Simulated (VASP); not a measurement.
# Al16HNO23 (a cell with a defect) in VASP: further runs, part 2 of 3

VASP 6.6.1.

### Step 3. Single point, PBE

Input file INCAR:

```
  PREC = Accurate
  ENCUT = 520
  EDIFF = 1E-7
  ISMEAR = -1
  SIGMA = 0.01
  LREAL = Auto
  LASPH = True
  NELM = 60
  ALGO = Normal
  ISIF = 2
  LWAVE = False
  LCHARG = False
  GGA = PE
  NBANDS = 122
```

Input file KPOINTS:

```
Automatic mesh
0
Gamma
  2 2 2
  0.5 0.5 0.5
```

Input file POSCAR:

```
Al16HNO23
1.0
    2.4039417622      1.3879164235      4.3742070937
   -4.8078835245      2.7758328471      8.7484141875
    0.0000000000     -5.5516656942      8.7484141875
Al O N H
16 23 1 1
Direct
    0.6452023479      0.3279700118      0.3250417843
    0.8582534846      0.4287990634      0.4237314010
    0.1490312796      0.0772218193      0.0748789928
    0.3489858012      0.1796263610      0.1778471732
    0.6601009709      0.3253857903      0.8313623424
    0.8511585276      0.4321911489      0.9292158804
    0.1441006578      0.0756576229      0.5754617171
    0.3505952345      0.1767995586      0.6750405406
    0.6419426126      0.8271934290      0.3255870213
    0.8455293661      0.9326672575      0.4251709314
    0.1450385094      0.5787087141      0.0751738125
    0.3488380612      0.6808435393      0.1761341629
    0.6441497386      0.8285052462      0.8251445722
    0.8508943458      0.9292175749      0.9270020365
    0.1392083328      0.5856859211      0.5676572998
    0.3452666649      0.6741497261      0.6809740415
    0.4408438927      0.0313776738      0.3758178230
    0.9417902294      0.1294290070      0.2782228411
    0.0550552355      0.3788258791      0.2231111875
    0.7503434823      0.2253056239      0.0308558407
    0.2534078245      0.2783395666      0.4717321996
    0.5542855179      0.4759698532      0.1267210712
    0.4425008454      0.0325542697      0.8750682130
    0.9451157354      0.1266102591      0.7807341133
    0.0605184471      0.3778049289      0.7233597128
    0.7491689575      0.2224747645      0.5281765840
    0.2509227447      0.2820208999      0.9741831657
    0.4382342080      0.5321066988      0.3736180368
    0.9404523879      0.6296308515      0.2774467099
    0.0521559538      0.8793626817      0.2228259670
    0.7473177755      0.7262882746      0.0289591750
    0.2405675427      0.7843451425      0.4712889330
    0.5538896711      0.9758141731      0.1257827875
    0.4432735109      0.5316731881      0.8791754473
    0.9344291111      0.6308955583      0.7801104251
    0.0539175014      0.8771753463      0.7233805939
    0.7403761894      0.7248297896      0.5287970808
    0.2471296058      0.7823212919      0.9734864764
    0.5530506167      0.9739737062      0.6260971015
    0.5565437088      0.4670661173      0.6290192094
    0.4488965667      0.3798208721      0.6872480959
```

Potentials or basis: VASP PAW PBE potentials, release 64 (Al, O, N, H).

The run is started by

```bash
$ cat potpaw_PBE.64/Al/POTCAR potpaw_PBE.64/O/POTCAR potpaw_PBE.64/N/POTCAR potpaw_PBE.64/H/POTCAR > POTCAR
$ mpirun -np 1 vasp_std > vasp.out
```

OUTCAR:

```text
PREC = Accurate
   ENCUT = 520
   EDIFF = 1E-7
   ISMEAR = -1
   LREAL = Auto
   LASPH = True
   NELM = 60
   ISIF = 2
   GGA = PE

 ion  position               nearest neighbor table
   1  0.645  0.328  0.325-  21 1.87  22 1.87  18 1.88  28 1.97  26 1.98  19 2.00   2 2.68   8 2.81
                             4 2.82  12 2.83   2 3.22   6 3.23  10 3.24
   2  0.858  0.429  0.424-  29 1.87  21 1.87  40 1.90  19 1.96  26 2.03  28 2.04   1 2.68  11 2.79
                             7 2.83  15 2.88   1 3.22   9 3.25   5 3.35
   3  0.149  0.077  0.075-  20 1.87  23 1.88  30 1.88  33 1.97  18 1.99  27 2.00   4 2.67  10 2.81
                            14 2.81   6 2.84  12 3.24   4 3.27   8 3.28
   4  0.349  0.180  0.178-  17 1.87  19 1.87  20 1.89  27 1.97  18 1.98  33 1.99   3 2.67   5 2.79
                             1 2.82   9 2.82   7 3.24  11 3.26   3 3.27
   5  0.660  0.325  0.831-  24 1.89  27 1.91  20 1.92  40 1.93  25 1.95  34 1.98  41 1.99   6 2.63
                             8 2.79   4 2.79  16 2.81  14 3.27   6 3.31   2 3.35
   6  0.851  0.432  0.929-  22 1.85  35 1.86  27 1.88  34 1.99  20 2.01  25 2.02   5 2.63  11 2.82
                             3 2.84  15 2.89   1 3.23  13 3.23   5 3.31
   7  0.144  0.076  0.575-  36 1.87  26 1.87  17 1.87  39 1.99  21 1.99  24 2.01   8 2.66  10 2.81
                            14 2.81   2 2.83   4 3.24   8 3.25  16 3.28
   8  0.351  0.177  0.675-  26 1.88  23 1.88  25 1.90  24 1.96  39 1.97  21 1.97   7 2.66   5 2.79
                            13 2.79   1 2.81   7 3.25   3 3.28  15 3.34
   9  0.642  0.827  0.326-  29 1.87  33 1.87  32 1.87  37 1.97  17 1.99  30 2.00  10 2.68   4 2.82
                            12 2.83  16 2.85   2 3.25  10 3.25  14 3.25
  10  0.846  0.933  0.425-  32 1.86  18 1.87  39 1.87  17 1.97  30 1.98  37 2.03   9 2.68  15 2.78
                             7 2.81   3 2.81   1 3.24   9 3.25  13 3.27
  11  0.145  0.579  0.075-  34 1.86  31 1.87  19 1.88  29 1.97  38 1.99  22 2.00  12 2.67   2 2.79
                            14 2.81   6 2.82  16 3.24  12 3.26   4 3.26
  12  0.349  0.681  0.176-  28 1.86  31 1.87  30 1.87  38 1.98  22 1.99  29 1.99  11 2.67  13 2.81
                             1 2.83   9 2.83  15 3.20   3 3.24  11 3.26
  13  0.644  0.829  0.825-  35 1.86  38 1.87  39 1.87  36 1.98  23 1.99  31 1.99  14 2.68   8 2.79
                            12 2.81  16 2.81   6 3.23  14 3.24  10 3.27
  14  0.851  0.929  0.927-  24 1.87  38 1.87  33 1.88  31 1.98  36 1.99  23 1.99  13 2.68  11 2.81
                             3 2.81   7 2.81  13 3.24   9 3.25   5 3.27
  15  0.139  0.586  0.568-  37 1.85  28 1.87  25 1.92  32 1.95  41 2.00  35 2.03  40 2.06  16 2.67
                            10 2.78   2 2.88   6 2.89  12 3.20  16 3.25   8 3.34
  16  0.345  0.674  0.681-  34 1.88  37 1.89  36 1.89  35 1.96  40 2.02  32 2.03  15 2.67  13 2.81
                             5 2.81   9 2.85  11 3.24  15 3.25   7 3.28
  17  0.441  0.031  0.376-   4 1.87   7 1.87  10 1.97   9 1.99
  18  0.942  0.129  0.278-  10 1.87   1 1.88   4 1.98   3 1.99
  19  0.055  0.379  0.223-   4 1.87  11 1.88   2 1.96   1 2.00
  20  0.750  0.225  0.031-   3 1.87   4 1.89   5 1.92   6 2.01
  21  0.253  0.278  0.472-   1 1.87   2 1.87   8 1.97   7 1.99
  22  0.554  0.476  0.127-   6 1.85   1 1.87  12 1.99  11 2.00
[... 15 lines left out ...]
  38  0.247  0.782  0.973-  14 1.87  13 1.87  12 1.98  11 1.99
  39  0.553  0.974  0.626-  10 1.87  13 1.87   8 1.97   7 1.99
  40  0.557  0.467  0.629-  41 1.03   2 1.90   5 1.93  16 2.02  15 2.06
  41  0.449  0.380  0.687-  40 1.03   5 1.99  15 2.00

  LATTYP: Found a base centered monoclinic cell.
 ALAT       =    14.1357249094
 B/A-ratio  =     0.6802457681
 C/A-ratio  =     0.3664920514
 COS(beta)  =    -0.1016821369

  Lattice vectors:

 A1 = (   7.2118252867,  -1.3879164236,  -4.3742070938)
 A2 = (   2.4039417622,   6.9395821177,  -4.3742070938)
 A3 = (   2.4039417622,   1.3879164235,   4.3742070937)

Analysis of symmetry for initial positions (statically):
=====================================================================
 Subroutine PRICEL returns:
 Original cell was already a primitive cell.

[... 168 lines left out ...]
 SYSTEM =  unknown system
   PREC   = accura    normal or accurate (medium, high low for compatibility)
   ISTART =      0    job   : 0-new  1-cont  2-samecut
   ICHARG =      2    charge: 1-file 2-atom 10-const
   ISPIN  =      1    spin polarized calculation?
   LNONCOLLINEAR =      F non collinear calculations
   LSORBIT =      F    spin-orbit coupling
   LASPH  =      T    aspherical Exc in radial PAW
   ENCUT  =  520.0 eV  38.22 Ry    6.18 a.u.   9.63 19.27 19.27*2*pi/ulx,y,z
   NELM   =     60;   NELMIN=  2; NELMDL= -5     # of ELM steps
   EDIFF  = 0.1E-06   stopping-criterion for ELM
   LREAL  =      T    real-space projection
   EDIFFG = 0.1E-05   stopping-criterion for IOM
   NSW    =      0    number of steps for IOM
   IBRION =     -1    ionic relax: 0-MD 1-quasi-New 2-CG
   NFREE  =      0    steps in history (QN), initial steepest desc. (CG)
   ISIF   =      2    stress and relaxation
   ISYM   =      2    0-nonsym 1-usesym 2-fastsym
   POTIM  = 0.5000    time-step for ionic-motion
   TEBEG  =    0.0;   TEEND  =   0.0 temperature during run
   PSTRESS=    0.0 pullay stress
   NELECT =     192.0000    total number of electrons
   NUPDOWN=      -1.0000    fix difference up-down
   EMIN   =  10.00;   EMAX   =-10.00  energy-range for DOS
   EFERMI =   0.00;   METHOD = LEGACY
   ISMEAR =    -1;   SIGMA  =   0.01  broadening in eV -4-tet -1-fermi 0-gaus
   EFERMI_NEDOS =   21; number of points for ismear=-14 and -15
   IALGO  =     38    algorithm
   IMIX   =      4    mixing-type and parameters
     AMIX     =   0.40;   BMIX     =  1.00
     AMIX_MAG =   1.60;   BMIX_MAG =  1.00
  volume/ion in A,a.u.               =       8.54        57.65
  Fermi-wavevector in a.u.,A,eV,Ry     =   1.339808  2.531870 24.423627  1.795086
  Thomas-Fermi vector in A             =   2.468171
   LORBIT       =      0    0 simple, 1 ext, 2 COOP (PROOUT), +10 PAW based schemes
   GGA     = PE    functional components
   LHFCALC =     F    Hartree Fock is set to
   AEXX    =    0.0000 exact exchange contribution
   IVDW    =     0    specifies the selected vdW correction
   LEPSILON=     F    determine dielectric tensor
   LRPA    =     F    only Hartree local field effects (RPA)
 non-spin polarized calculation
  energy-cutoff  :      520.00
  volume of cell :      350.27
 maximum number of plane-waves:      9444
 NGX is ok and might be reduce to    40
   NGX = 19   NGY = 39   NGZ = 39

 number of electron     191.9999999 magnetization

 Free energy of the ion-electron system (eV)
  ---------------------------------------------------
  ext. energy  EPLUGINS =         0.00000000
  ---------------------------------------------------
  free energy    TOTEN  =      -302.20547358 eV

  energy without entropy =     -302.20547358  energy(sigma->0) =     -302.20547358

 E-fermi :   6.4531     XC(G=0): -11.5763

 val. band max:        6.1761299961   @ k =  -0.2500  -0.2500   0.2500
 cond. band min:      12.6093305364   @ k =   0.2500   0.2500   0.2500
 fundamental gap:      6.4332005402
 Fermi energy:         6.4531130870

 k-point     1 :       0.2500    0.2500    0.2500
  band No.  band energies     occupation
      1     -12.9671      2.00000
      2     -12.0088      2.00000
      3     -11.9663      2.00000
      4     -11.9512      2.00000
      5     -11.9153      2.00000
      6     -11.8375      2.00000
[... 433 lines left out ...]
    107      15.8926      0.00000
    108      15.9330      0.00000
 [bands above 108 left out]

------------------------ aborting loop because EDIFF is reached ----------------------------------------

  FORCE on cell =-STRESS in cart. coord.  units (eV):
  Direction    XX          YY          ZZ          XY          YZ          ZX
  --------------------------------------------------------------------------------------
  -------------------------------------------------------------------------------------
  Total        5.1224158      4.0069669      6.1950371      0.0400189     -2.1158841      1.5132417
  in kB       23.4308245     18.3285665     28.3371817      0.1830532     -9.6784233      6.9218318
  external PRESSURE =      23.3655242 kB  Pullay stress =       0.0000000 kB

 VOLUME and BASIS-vectors are now :
 -----------------------------------------------------------------------------
  energy-cutoff  :      520.00
  volume of cell :      350.27
      direct lattice vectors                 reciprocal lattice vectors
     2.403941762  1.387916424  4.374207094     0.207991728  0.120084080  0.076204287
    -4.807883525  2.775832847  8.748414187    -0.103995864  0.060042040  0.038102144
     0.000000000 -5.551665694  8.748414187    -0.000000000 -0.120084080  0.038102144

 POSITION                                       TOTAL-FORCE (eV/Angst)
 -----------------------------------------------------------------------------------
     -0.02581      0.00135      8.53507         0.004174      0.003411     -0.009434
      0.00158      0.02904     11.21247        -0.009666     -0.006034      0.019161
     -0.01301      0.00549      1.98253        -0.001757     -0.002384     -0.009552
     -0.02468     -0.00437      4.65386         0.000706     -0.002691      0.013472
      0.02243     -2.79606     13.00713        -0.001385      0.007172     -0.013746
     -0.03179     -2.77767     15.63330        -0.003408     -0.003120      0.014452
[... 33 lines left out ...]
     -0.90770     -1.42317     12.02345        -0.007478      0.012585      0.020828
     -0.74701     -2.13802     11.29873         0.006619     -0.022739     -0.038774
 -----------------------------------------------------------------------------------
    total drift:                               -0.005425      0.008054      0.023479

  FREE ENERGIE OF THE ION-ELECTRON SYSTEM (eV)
  ---------------------------------------------------
  free  energy   TOTEN  =      -302.2054735789 eV

  energy  without entropy=     -302.2054735789  energy(sigma->0) =     -302.20547358
```

Run time: 4.6 min. Hardware: 1 thread of AMD EPYC 9R45 (Zen 5), shared host; peak memory 0.57 GiB.

What came out:

```
Free energy            : -302.2055 eV
Pressure               : 2.3 GPa
Largest force          : 0.045 eV/Å
Band gap on the k mesh : 6.43 eV
```

Forces in eV/Å, atoms in the order of the input:
```
Al   0.004  0.003 -0.009
Al  -0.010 -0.006  0.019
Al  -0.002 -0.002 -0.010
Al   0.001 -0.003  0.013
Al  -0.001  0.007 -0.014
Al  -0.003 -0.003  0.014
Al   0.005  0.004 -0.010
Al   0.000 -0.004  0.002
Al   0.006 -0.002 -0.014
Al  -0.003 -0.003  0.010
Al   0.002 -0.001 -0.009
Al  -0.003  0.002  0.006
Al   0.003  0.001 -0.015
Al   0.001  0.001  0.015
Al   0.007  0.005 -0.004
Al   0.002  0.004  0.005
O   -0.004 -0.007  0.008
O   -0.002  0.003  0.010
O    0.004  0.001 -0.007
O   -0.001  0.002 -0.002
O    0.002 -0.005 -0.003
O    0.005  0.002 -0.007
O   -0.003  0.001  0.005
O   -0.006 -0.001  0.004
O    0.002  0.002 -0.009
O   -0.004  0.007  0.003
O    0.000 -0.001  0.003
O   -0.001 -0.009  0.009
O   -0.010  0.000  0.013
O    0.004  0.004 -0.007
O   -0.006  0.006 -0.001
O    0.002 -0.006 -0.002
O    0.005  0.004 -0.007
O   -0.006 -0.004  0.001
O    0.009  0.007  0.009
O    0.004  0.000 -0.007
O   -0.007  0.006 -0.003
O    0.002 -0.003  0.006
O    0.004  0.000 -0.002
N   -0.007  0.013  0.021
H    0.007 -0.023 -0.039
```

Caveat: the k points lie up to 0.61 Å⁻¹ apart.

(Part 2 of 3 ends here.)
